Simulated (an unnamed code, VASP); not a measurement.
## As: VASP beside the unnamed code

Contents of INCAR:

```
  ALGO = Normal
  EDIFF = 1E-6
  EDIFFG = -0.005
  ENCUT = 600
  GGA = PE
  IBRION = 2
  ISIF = 3
  ISMEAR = 0
  IVDW = 12
  LASPH = T
  LCHARG = F
  LREAL = F
  LWAVE = F
  NELM = 100
  NSW = 100
  PREC = Accurate
  SIGMA = 0.1
```

KPOINTS

```
k-points
0
Gamma
  12 12 10
```

POSCAR

```
As
1.0
    1.8709701826     -5.4115389085      0.0000000000
    1.8709701826      5.4115389085      0.0000000000
    0.0000000000      0.0000000000      4.2851748451
As
4
Direct
    0.1127112876      0.8872887124      0.0552772092
    0.6127112876      0.3872887124      0.4447227908
    0.8872887124      0.1127112876      0.9447227908
    0.3872887124      0.6127112876      0.5552772092
```

Input for the unnamed code:

```yaml
crystal:
  lattice:
    - [1.8709701826, -5.4115389085, 0.0]
    - [1.8709701826, 5.4115389085, 0.0]
    - [0.0, 0.0, 4.2851748451]
  atoms:
    - { symbol: As, position: [0.1127112876, 0.8872887124, 0.0552772092] }
    - { symbol: As, position: [0.6127112876, 0.3872887124, 0.4447227908] }
    - { symbol: As, position: [0.8872887124, 0.1127112876, 0.9447227908] }
    - { symbol: As, position: [0.3872887124, 0.6127112876, 0.5552772092] }
basis:
  ecutwfc: 420
kpoints:
  mp_grid: { grid: [12, 12, 10] }
hamiltonian:
  xc: pbe
  dispersion: d3bj
scf:
  occupations: { method: gaussian, width: 0.1 }
output:
  forces: true
  stress: true
  eigenvalues: true
  write_density: true
  write_potential: true
  elf: true
  volumetric_format: npy
relax:
  adjacent_minimum: "off"
  f_tol: 0.005
  max_steps: 80
  cell: { stress_tol: 0.05 }
```

Alike in both runs: task relaxation of cell and atoms; functional PBE; dispersion D3(BJ); k mesh 12 × 12 × 10; occupations gaussian, width 0.1 eV; no spin polarisation.

```csv
,VASP,unnamed code
version,VASP 6.6.1,unnamed code
potentials or method,"VASP PAW PBE potentials, release 64 (As)","scalar-relativistic, plane waves, PAW"
plane-wave cutoff (eV),600,420
valence electrons in the cell,20,60
```

```tsv
	VASP	unnamed code	unnamed code less VASP
gap on the k mesh at the Fermi level, each at its own relaxed structure (eV)	none	none	-
relaxed volume (Å³/atom)	21.76	21.74	-0.020
relaxed length of the cell vector where the two differ most in proportion (Å)	4.292	4.299	+0.0066
```

A gap of «none» marks a metal or a gap that the smearing closes. VASP's potentials hold 20 valence electrons a cell and the unnamed code's 60, so a difference there can come from the potentials and not from the codes.

Cost of the runs:

|  | VASP | unnamed code |
| --- | --- | --- |
| wall time | not given | 104 s |
| run on | 1 core | 2 threads |
| processor | AMD EPYC 7R13 | Intel Xeon at 2.7 GHz |
| launch command | `mpirun -np 1 vasp_std > vasp.out` | `dft run input.yaml --threads 2 --pin off --max-ram 5120MiB --backend cpu --events-out ev --progress --plain --runs-dir out` |

Each run was timed once on a shared host, so it is rough. The unnamed code's time covers its whole relaxation, of 4 steps. The unnamed code was a development build.
